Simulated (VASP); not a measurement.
# KF (Fm-3m) in VASP: further runs

Runs on KF. Level: r2SCAN. Tasks: electric field gradients.

Everything below comes from runs of VASP 6.6.1. Logs are shortened: lines on timing, memory, paths and dates and some standing lists are left out, and cuts for length are marked.

## 1. The cell of the first run

It takes space group Fm-3m (No. 225, cubic). Conventional cell: a = 5.309 Å, b = 5.309 Å, c = 5.309 Å, α = 90.00°, β = 90.00°, γ = 90.00°. Within 3.5 Å of K (site symmetry m-3m) lie 6 F at 2.65 Å. F (site symmetry m-3m) has 6 K at 2.65 Å within 3.5 Å.

## 2. Electric field gradients, r2SCAN

POSCAR reads:

```
KF
1.0
    0.0000000000      2.6544134050      2.6544134050
    2.6544134050      0.0000000000      2.6544134050
    2.6544134050      2.6544134050      0.0000000000
K F
1 1
Direct
    0.0000000000      0.0000000000      0.0000000000
    0.5000000000      0.5000000000      0.5000000000
```

INCAR.step1 reads:

```
SYSTEM = KF
  ALGO = Normal
  EDIFF = 1E-4
  ENCUT = 520
  GGA = PE
  ISMEAR = -1
  LASPH = .True.
  LCHARG = .False.
  LREAL = .False.
  LWAVE = .True.
  NBANDS = 15
  NELM = 80
  PREC = Accurate
  SIGMA = 0.02
```

INCAR.step2 reads:

```
SYSTEM = KF
  ALGO = Normal
  EDIFF = 1E-8
  ENCUT = 520
  ISIF = 2
  ISMEAR = -1
  ISTART = 1
  LASPH = .True.
  LCHARG = .False.
  LEFG = .True.
  LMIXTAU = .True.
  LREAL = .False.
  LWAVE = .False.
  METAGGA = R2SCAN
  NBANDS = 15
  NELM = 80
  PREC = Accurate
  SIGMA = 0.02
```

KPOINTS reads:

```
k-points
0
Gamma
  3 3 3
  0 0 0
```

Potentials or basis: VASP PAW PBE potentials, release 64 (K_sv, F).

Launch:

```
cat potpaw_PBE.64/K_sv/POTCAR potpaw_PBE.64/F/POTCAR > POTCAR
cp INCAR.step1 INCAR
mpirun -np 1 vasp_std > vasp.out
cp INCAR.step2 INCAR
mpirun -np 1 vasp_std > vasp.out
```

OUTCAR:

```text
SYSTEM = KF
   EDIFF = 1E-8
   ENCUT = 520
   ISIF = 2
   ISMEAR = -1
   ISTART = 1
   LASPH = .True.
   LREAL = .False.
   METAGGA = R2SCAN
   NELM = 80
   PREC = Accurate

 ion  position               nearest neighbor table
   1  0.000  0.000  0.000-   2 2.65   2 2.65   2 2.65   2 2.65   2 2.65   2 2.65
   2  0.500  0.500  0.500-   1 2.65   1 2.65   1 2.65   1 2.65   1 2.65   1 2.65

  LATTYP: Found a face centered cubic cell.
 ALAT       =     5.3088268100

  Lattice vectors:

 A1 = (   0.0000000000,   2.6544134050,   2.6544134050)
 A2 = (   2.6544134050,   0.0000000000,   2.6544134050)
 A3 = (   2.6544134050,   2.6544134050,   0.0000000000)

Analysis of symmetry for initial positions (statically):
=====================================================================
 Subroutine PRICEL returns:
 Original cell was already a primitive cell.

 Routine SETGRP: Setting up the symmetry group for a
 face centered cubic supercell.

 Subroutine GETGRP returns: Found 48 space group operations
 (whereof 48 operations were pure point group operations)
 out of a pool of 48 trial point group operations.

The static configuration has the point symmetry O_h .

Analysis of symmetry for dynamics (positions and initial velocities):
=====================================================================
 Subroutine PRICEL returns:
 Original cell was already a primitive cell.

 Routine SETGRP: Setting up the symmetry group for a
 face centered cubic supercell.

 Subroutine GETGRP returns: Found 48 space group operations
 (whereof 48 operations were pure point group operations)
 out of a pool of 48 trial point group operations.

The dynamic configuration has the point symmetry O_h .

 Subroutine INISYM returns: Found 48 space group operations
 (whereof 48 operations are pure point group operations),
 and found     1 'primitive' translations

----------------------------------------------------------------------------------------

                                     Primitive cell

  volume of cell :      37.4055

  direct lattice vectors                    reciprocal lattice vectors
     0.000000000  2.654413405  2.654413405    -0.188365535  0.188365535  0.188365535
     2.654413405  0.000000000  2.654413405     0.188365535 -0.188365535  0.188365535
     2.654413405  2.654413405  0.000000000     0.188365535  0.188365535 -0.188365535

  length of vectors
[... 112 lines left out ...]
 fundamental gap:      6.9343721460
 Fermi energy:        -2.7412055392

 k-point     1 :       0.0000    0.0000    0.0000
  band No.  band energies     occupation
      1     -30.3672      2.00000
      2     -23.0957      2.00000
      3     -12.8380      2.00000
      4     -12.8380      2.00000
      5     -12.8380      2.00000
      6      -3.2966      2.00000
      7      -3.2965      2.00000
      8      -3.2965      2.00000
      9       3.6378      0.00000
     10       8.2082      0.00000
     11       8.2082      0.00000
     12       8.2082      0.00000
     13      10.0969      0.00000
     14      10.0969      0.00000
[... 41 lines left out ...]
      2     -23.1593      2.00000
      3     -13.2521      2.00000
      4     -13.0791      2.00000
      5     -12.9508      2.00000
      6      -3.7644      2.00000
      7      -3.5597      2.00000
      8      -3.4631      2.00000
      9       6.6606      0.00000
     10       7.7285      0.00000
     11       9.1390      0.00000
     12      10.8911      0.00000
     13      11.3714      0.00000
     14      12.5652      0.00000
     15      14.4790      0.00000

------------------------ aborting loop because EDIFF is reached ----------------------------------------

  FORCE on cell =-STRESS in cart. coord.  units (eV):
  Direction    XX          YY          ZZ          XY          YZ          ZX
  --------------------------------------------------------------------------------------
  -------------------------------------------------------------------------------------
  Total        0.0392845      0.0392845      0.0392845      0.0000000      0.0000000      0.0000000
  in kB        1.6826591      1.6826591      1.6826591      0.0000000      0.0000000      0.0000000
  external PRESSURE =       1.6826591 kB  Pullay stress =       0.0000000 kB

 VOLUME and BASIS-vectors are now :
 -----------------------------------------------------------------------------
  energy-cutoff  :      520.00
  volume of cell :       37.41
      direct lattice vectors                 reciprocal lattice vectors
     0.000000000  2.654413405  2.654413405    -0.188365535  0.188365535  0.188365535
     2.654413405  0.000000000  2.654413405     0.188365535 -0.188365535  0.188365535
     2.654413405  2.654413405  0.000000000     0.188365535  0.188365535 -0.188365535

 POSITION                                       TOTAL-FORCE (eV/Angst)
 -----------------------------------------------------------------------------------
      0.00000      0.00000      0.00000        -0.000000      0.000000      0.000000
      2.65441      2.65441      2.65441         0.000000     -0.000000     -0.000000
 -----------------------------------------------------------------------------------
    total drift:                                0.000000      0.000000      0.000000

  FREE ENERGIE OF THE ION-ELECTRON SYSTEM (eV)
  ---------------------------------------------------
  free  energy   TOTEN  =       -14.9721059926 eV

  energy  without entropy=      -14.9721059926  energy(sigma->0) =      -14.97210599

 Electric field gradients (V/A^2)
---------------------------------------------------------------------
 ion       V_xx      V_yy      V_zz      V_xy      V_xz      V_yz
---------------------------------------------------------------------
   1      -0.000     0.000    -0.000     0.000     0.000     0.000
   2      -0.000    -0.000    -0.000     0.007     0.007     0.007
---------------------------------------------------------------------

 Electric field gradients after diagonalization (V/A^2)
 (convention: |V_zz| > |V_xx| > |V_yy|)
----------------------------------------------------------------------
 ion       V_xx      V_yy      V_zz     asymmetry (V_yy - V_xx)/ V_zz
----------------------------------------------------------------------
   1      -0.000    -0.000     0.001       0.000
   2      -0.007    -0.007     0.013       0.000
----------------------------------------------------------------------

           NMR quadrupolar parameters

 Cq : quadrupolar parameter    Cq=e*Q*V_zz/h
 eta: asymmetry parameters     (V_yy - V_xx)/ V_zz
 Q  : nuclear electric quadrupole moment in mb (millibarn)
----------------------------------------------------------------------
 ion       Cq(MHz)       eta       Q (mb)
----------------------------------------------------------------------
   1       0.000       0.000       1.000
   2       0.000       0.000       1.000
----------------------------------------------------------------------
```

OSZICAR.step1:

```text
N       E                     dE             d eps       ncg     rms          rms(c)
DAV:   1     0.115643296313E+03    0.11564E+03   -0.86332E+03   120   0.106E+03
DAV:   2    -0.485497353420E+01   -0.12050E+03   -0.10812E+03   177   0.277E+02
DAV:   3    -0.942021637935E+01   -0.45652E+01   -0.45362E+01   148   0.507E+01
DAV:   4    -0.953387723626E+01   -0.11366E+00   -0.11366E+00   172   0.752E+00
DAV:   5    -0.953921981784E+01   -0.53426E-02   -0.53426E-02   156   0.107E+00    0.636E+00
DAV:   6    -0.830967747845E+01    0.12295E+01   -0.35108E+00   134   0.150E+01    0.407E+00
DAV:   7    -0.828138884751E+01    0.28289E-01   -0.66485E-02   148   0.221E+00    0.235E+00
DAV:   8    -0.827821466358E+01    0.31742E-02   -0.51312E-02   134   0.226E+00    0.205E-01
DAV:   9    -0.827953323670E+01   -0.13186E-02   -0.43553E-03   134   0.543E-01    0.122E-01
DAV:  10    -0.828002303052E+01   -0.48979E-03   -0.43362E-04   134   0.187E-01    0.608E-02
DAV:  11    -0.828016634294E+01   -0.14331E-03   -0.14248E-04   133   0.987E-02    0.195E-02
DAV:  12    -0.828016459673E+01    0.17462E-05   -0.11061E-05    88   0.362E-02
   1 F= -.82801646E+01 E0= -.82801646E+01  d E =-.158749E-12
```

Wall time 17 s (1 thread of Intel Xeon Platinum 8488C (Sapphire Rapids), shared host); peak memory 0.16 GiB.

What came out:

* Free energy: -14.9721 eV
* Pressure: 0.2 GPa
* Band gap on the k mesh: 6.93 eV
* Largest electric field gradient by atom: under 0.05 V/Å² on every atom

Levels at points of the mesh, in eV from the valence-band top:
```csv
k point,band 4,band 5,band 6,band 7,band 8,band 9,band 10,band 11,band 12,band 13
"(0.00, 0.00, 0.00)",-9.54,-9.54,0.00,0.00,0.00,6.93,11.50,11.50,11.50,13.39
```

Caveat: the k points lie up to 0.68 Å⁻¹ apart; the PAW data sets were made with another functional, which shifts forces and pressure a little.

## 3. Electric field gradients, r2SCAN

POSCAR is that of step 2.

INCAR.step1 reads:

```
  ALGO = Normal
  EDIFF = 1E-4
  ENCUT = 520
  GGA = PE
  ISMEAR = -1
  LASPH = T
  LCHARG = F
  LREAL = F
  LWAVE = T
  NBANDS = 15
  NELM = 100
  PREC = Accurate
  SIGMA = 0.02
```

INCAR.step2 reads:

```
  ALGO = Normal
  EDIFF = 1E-8
  ENCUT = 520
  ISIF = 2
  ISMEAR = -1
  ISTART = 1
  LASPH = T
  LCHARG = F
  LEFG = T
  LMIXTAU = T
  LREAL = F
  LWAVE = F
  METAGGA = R2SCAN
  NBANDS = 15
  NELM = 100
  PREC = Accurate
  SIGMA = 0.02
```

KPOINTS reads:

```
k-points
0
Gamma
  4 4 4
```

Potentials or basis: VASP PAW PBE potentials, release 64 (K_sv, F).

Launch:

```
cat potpaw_PBE.64/K_sv/POTCAR potpaw_PBE.64/F/POTCAR > POTCAR
cp INCAR.step1 INCAR
mpirun -np 1 vasp_std > vasp.out
cp INCAR.step2 INCAR
mpirun -np 1 vasp_std > vasp.out
```

OUTCAR:

```text
EDIFF = 1E-8
   ENCUT = 520
   ISIF = 2
   ISMEAR = -1
   ISTART = 1
   LASPH = T
   LREAL = F
   METAGGA = R2SCAN
   NELM = 100
   PREC = Accurate

 ion  position               nearest neighbor table
   1  0.000  0.000  0.000-   2 2.65   2 2.65   2 2.65   2 2.65   2 2.65   2 2.65
   2  0.500  0.500  0.500-   1 2.65   1 2.65   1 2.65   1 2.65   1 2.65   1 2.65

  LATTYP: Found a face centered cubic cell.
 ALAT       =     5.3088268100

  Lattice vectors:

 A1 = (   0.0000000000,   2.6544134050,   2.6544134050)
 A2 = (   2.6544134050,   0.0000000000,   2.6544134050)
 A3 = (   2.6544134050,   2.6544134050,   0.0000000000)

Analysis of symmetry for initial positions (statically):
=====================================================================
 Subroutine PRICEL returns:
 Original cell was already a primitive cell.

 Routine SETGRP: Setting up the symmetry group for a
 face centered cubic supercell.

 Subroutine GETGRP returns: Found 48 space group operations
 (whereof 48 operations were pure point group operations)
 out of a pool of 48 trial point group operations.

The static configuration has the point symmetry O_h .

Analysis of symmetry for dynamics (positions and initial velocities):
=====================================================================
 Subroutine PRICEL returns:
 Original cell was already a primitive cell.

 Routine SETGRP: Setting up the symmetry group for a
 face centered cubic supercell.

 Subroutine GETGRP returns: Found 48 space group operations
 (whereof 48 operations were pure point group operations)
 out of a pool of 48 trial point group operations.

The dynamic configuration has the point symmetry O_h .
[... 269 lines left out ...]
      6      -3.7029      2.00000
      7      -3.4495      2.00000
      8      -3.4495      2.00000
      9       7.0976      0.00000
     10       7.0976      0.00000
     11       8.9473      0.00000
     12      11.2529      0.00000
     13      11.9605      0.00000
     14      12.9853      0.00000
     15      13.9693      0.00000

------------------------ aborting loop because EDIFF is reached ----------------------------------------

  FORCE on cell =-STRESS in cart. coord.  units (eV):
  Direction    XX          YY          ZZ          XY          YZ          ZX
  --------------------------------------------------------------------------------------
  -------------------------------------------------------------------------------------
  Total        0.0353238      0.0353238      0.0353238      0.0000000      0.0000000      0.0000000
  in kB        1.5130124      1.5130124      1.5130124      0.0000000      0.0000000      0.0000000
  external PRESSURE =       1.5130124 kB  Pullay stress =       0.0000000 kB

 VOLUME and BASIS-vectors are now :
 -----------------------------------------------------------------------------
  energy-cutoff  :      520.00
  volume of cell :       37.41
      direct lattice vectors                 reciprocal lattice vectors
     0.000000000  2.654413405  2.654413405    -0.188365535  0.188365535  0.188365535
     2.654413405  0.000000000  2.654413405     0.188365535 -0.188365535  0.188365535
     2.654413405  2.654413405  0.000000000     0.188365535  0.188365535 -0.188365535

 POSITION                                       TOTAL-FORCE (eV/Angst)
 -----------------------------------------------------------------------------------
      0.00000      0.00000      0.00000         0.000000      0.000000      0.000000
      2.65441      2.65441      2.65441        -0.000000     -0.000000     -0.000000
 -----------------------------------------------------------------------------------
    total drift:                                0.000000      0.000000      0.000000

  FREE ENERGIE OF THE ION-ELECTRON SYSTEM (eV)
  ---------------------------------------------------
  free  energy   TOTEN  =       -14.9725912187 eV

  energy  without entropy=      -14.9725912187  energy(sigma->0) =      -14.97259122

 Electric field gradients (V/A^2)
---------------------------------------------------------------------
 ion       V_xx      V_yy      V_zz      V_xy      V_xz      V_yz
---------------------------------------------------------------------
   1       0.000     0.000     0.000     0.000     0.000     0.000
   2       0.000    -0.000     0.000     0.007     0.007     0.007
---------------------------------------------------------------------

 Electric field gradients after diagonalization (V/A^2)
 (convention: |V_zz| > |V_xx| > |V_yy|)
----------------------------------------------------------------------
 ion       V_xx      V_yy      V_zz     asymmetry (V_yy - V_xx)/ V_zz
----------------------------------------------------------------------
   1      -0.000    -0.000     0.001       0.000
   2      -0.007    -0.007     0.013       0.000
----------------------------------------------------------------------

           NMR quadrupolar parameters

 Cq : quadrupolar parameter    Cq=e*Q*V_zz/h
 eta: asymmetry parameters     (V_yy - V_xx)/ V_zz
 Q  : nuclear electric quadrupole moment in mb (millibarn)
----------------------------------------------------------------------
 ion       Cq(MHz)       eta       Q (mb)
----------------------------------------------------------------------
   1       0.000       0.000       1.000
   2       0.000       0.000       1.000
----------------------------------------------------------------------
```

Wall time 24 s (1 thread of Intel Xeon Platinum 8488C (Sapphire Rapids), shared host); peak memory 0.16 GiB.

Results:

```yaml
Free_energy: -14.9726 eV
Pressure: 0.2 GPa
Band_gap_on_the_k_mesh: 6.94 eV
Largest_electric_field_gradient_by_atom: under 0.05 V/Å² on every atom
```

Levels at points of the mesh, in eV from the valence-band top:
```tsv
k point	band 6	band 7	band 8	band 9	band 10	band 11
(0.00, 0.00, 0.00)	0.00	0.00	0.00	6.94	11.51	11.51
(0.50, 0.00, 0.00)	-0.78	-0.35	-0.35	9.76	11.40	13.02
(0.50, 0.50, 0.00)	-0.19	-0.05	-0.05	8.78	11.34	12.59
```

Caveat: the k points lie up to 0.51 Å⁻¹ apart; the PAW data sets were made with another functional, which shifts forces and pressure a little.

(Continued in part 2 of 2.)
